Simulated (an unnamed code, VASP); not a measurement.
# Two plane-wave programs on ScSi2

```xyz
3
Lattice="4.0385 0.0000 0.0000 -2.0193 3.4975 0.0000 0.0000 0.0000 3.6030" Properties=species:S:1:pos:R:3 pbc="T T T"
Sc    0.0000    0.0000    0.0000
Si    0.0000    2.3316    1.8015
Si    2.0193    1.1658    1.8015
```

Alike in both runs: functional PBE; k mesh 12 × 12 × 14; occupations gaussian, width 0.1 eV; no spin polarisation.

The unnamed code relaxed the structure, and its values are those at the end. VASP's run is a single point on that final structure, the one shown.

|  | VASP | unnamed code |
| --- | --- | --- |
| version | VASP 6.6.1 | unnamed code |
| potentials or method | VASP PAW PBE potentials, release 64 (Sc_sv, Si) | scalar-relativistic, plane waves, PAW |
| plane-wave cutoff (eV) | 500 | 420 |
| valence electrons in the cell | 19 | 19 |

```tsv
	VASP	unnamed code	unnamed code less VASP
gap on the k mesh at the Fermi level (eV)	none	none	-
pressure (GPa)	0.0	0.0	-0.02
```

A gap of «none» marks a metal or a gap that the smearing closes.

Run times:

- unnamed code: 32 s of wall time on 1 thread of an Arm Neoverse V1, started by `dft run input.yaml --threads 1 --pin off --max-ram 2560MiB --backend cpu --events-out ev --progress --plain --runs-dir out`.

Each run was timed once on a shared host, so it is rough. The unnamed code's time covers its whole relaxation, of 4 steps. The unnamed code was a development build. These times show the scale of the cost.
